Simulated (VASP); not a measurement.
Wanted: the native input for a VASP 6.6.1 run.

* Task: single point
* Functional: LDA
* Potentials or basis: VASP PAW LDA potentials, release 64 (Cr_pv)
* Cutoff: 520 eV
* k mesh: 16 × 16 × 16
* Occupations: fermi-dirac, width 1 eV
* Spin: no spin polarisation
* Dipole correction: no
* Further INCAR settings: ALGO = Normal; EDIFF = 1e-06; NBANDS = 12

The structure of Cr lies in POSCAR:

```
Cr
1.0
   -1.3942485114      1.3942485114      1.3942485114
    1.3942485114     -1.3942485114      1.3942485114
    1.3942485114      1.3942485114     -1.3942485114
Cr
1
Direct
    0.0000000000      0.0000000000      0.0000000000
```

One way to write it, as run:

INCAR

```
SYSTEM = Cr
PREC = Accurate
ENCUT = 520
EDIFF = 1E-6
ISMEAR = -1
SIGMA = 1.0
LREAL = .False.
LASPH = .True.
NELM = 60
ALGO = Normal
ISIF = 2
LWAVE = .False.
LCHARG = .False.
NBANDS = 12
```

KPOINTS

```
regular mesh
0
Gamma
  16 16 16
  0 0 0
```

Potentials or basis: VASP PAW LDA potentials, release 64 (Cr_pv).

Run with:

```console
$ cat potpaw_LDA.64/Cr_pv/POTCAR > POTCAR
$ mpirun -np 1 vasp_std > vasp.out
```

It gave:

| Quantity | Value |
| --- | --- |
| Pressure | 36.7 GPa |
| Band gap on the k mesh | zero (band 6 reaches 14.92 eV, above the bottom of band 7 at 11.11 eV) |

Caveat: the run has no spin polarisation.

Wall time 8 s on 1 thread of Intel(R) Xeon(R) Platinum 8488C (Sapphire Rapids), on a shared host, peak memory 0.12 GiB.
